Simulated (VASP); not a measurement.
Here is a VASP 6.6.1 calculation.

INCAR

```
ALGO = Normal ; DIPOL = 0.5 0.5 0.373
EDIFF = 1E-7 ; ENCUT = 520
GGA = PS ; IDIPOL = 3
ISIF = 2 ; ISMEAR = 0
IVDW = 13 ; LASPH = T
LCHARG = F ; LDIPOL = T
LREAL = F ; LWAVE = F
NBANDS = 64 ; NELM = 100
PREC = Accurate ; SIGMA = 0.04
```

The input KPOINTS:

```
k-points
0
Gamma
  6 6 1
```

Contents of POSCAR:

```
WSeS
1.0
    6.3242736569      0.0000000000      0.0000000000
   -3.1621368284      5.4769816474      0.0000000000
    0.0000000000      0.0000000000     24.3000000000
S W Se
4 4 4
Direct
    0.3333333333      0.1666666667      0.3072454236
    0.3333567158      0.6659870892      0.3072144426
    0.8326762139      0.1652991483      0.3072457570
    0.8340446454      0.6660004439      0.3072451695
    0.1659856961      0.3328930320      0.3709548872
    0.1676257619      0.8333524460      0.3709524180
    0.6666793907      0.3326478567      0.3709707680
    0.6664537343      0.8317274719      0.3709533717
    0.3331333984      0.1672671320      0.4417259451
    0.3333635230      0.6659919612      0.4420256243
    0.8320680664      0.1645018733      0.4417300215
    0.8348460818      0.6661930807      0.4417182510
```

Potentials or basis: VASP PAW PBE potentials, release 64 (S, W_sv, Se).

Run with:

```bash
$ cat potpaw_PBE.64/S/POTCAR potpaw_PBE.64/W_sv/POTCAR potpaw_PBE.64/Se/POTCAR > POTCAR
$ mpirun -np 1 vasp_std > vasp.out
```

**Question.** Estimate the dispersion energy per atom.

**Answer.** -0.188 eV.

**Question.** Estimate the largest force.

**Answer.** 0.103 eV/Å.

**Question.** Predict the band gap on the k mesh.

**Answer.** 1.75 eV.

Forces in eV/Å, atoms in the order of the input:
```
S    0.002 -0.003 -0.016
S    0.000  0.000 -0.018
S    0.002  0.003 -0.016
S   -0.004  0.000 -0.016
W    0.025 -0.001 -0.040
W   -0.013 -0.021 -0.039
W    0.000  0.000 -0.062
W   -0.012  0.022 -0.039
Se   0.040 -0.040  0.084
Se  -0.001  0.000 -0.006
Se   0.014  0.054  0.083
Se  -0.054 -0.014  0.086
```

Caveat: the PAW data sets were made with another functional, which shifts forces and pressure a little; spin-orbit coupling is left out, which moves the levels of the heavy elements.

Time and hardware: the PBEsol+D4 single point behind this (12 atoms in its input) needed 48 min of wall time on one MPI rank of Intel Xeon Platinum 8259CL (Skylake/Cascade Lake). The host was shared with other jobs.
